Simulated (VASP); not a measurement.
Wanted: the native input for a VASP 6.6.1 run.

- Task: single point
- Functional: PBE
- Potentials or basis: VASP PAW PBE potentials, release 64 (Fr_sv, Cl)
- Cutoff: 500 eV
- k mesh: 6 × 6 × 6
- Occupations: gaussian, width 0.05 eV
- Spin: no spin polarisation
- Dipole correction: no
- Further INCAR settings: ALGO = Normal; EDIFF = 1e-06; NBANDS = 15

The structure of FrCl lies in POSCAR:

```
FrCl
1.0
    0.0000000000      3.9927986765      3.9927986765
    3.9927986765      0.0000000000      3.9927986765
    3.9927986765      3.9927986765      0.0000000000
Fr Cl
1 1
Direct
    0.0000000000      0.0000000000      0.0000000000
    0.2500000000      0.2500000000      0.2500000000
```

The input as run:

INCAR

```
SYSTEM = FrCl
PREC = Accurate ; ENCUT = 500
EDIFF = 1E-6 ; ISMEAR = 0
SIGMA = 0.05 ; LREAL = .FALSE.
LASPH = .TRUE. ; NELM = 120
ALGO = Normal ; ISIF = 2
LWAVE = .FALSE. ; LCHARG = .FALSE.
GGA = PE ; NBANDS = 15
GGA_COMPAT = .FALSE.
```

KPOINTS

```
Automatic mesh
0
G
  6 6 6
  0 0 0
```

Potentials or basis: VASP PAW PBE potentials, release 64 (Fr_sv, Cl).

Run with:

```bash
$ cat potpaw_PBE.64/Fr_sv/POTCAR potpaw_PBE.64/Cl/POTCAR > POTCAR
$ mpirun -np 1 vasp_std > vasp.out
```

Results of the run:

The pressure is 0.0 GPa and the band gap on the k mesh is 3.94 eV (least direct gap 4.20 eV).

Caveat: spin-orbit coupling is left out, which moves the levels of the heavy elements.

Wall time 88 s on 1 thread of Intel Xeon 8259CL (shared host), peak memory 0.27 GiB.
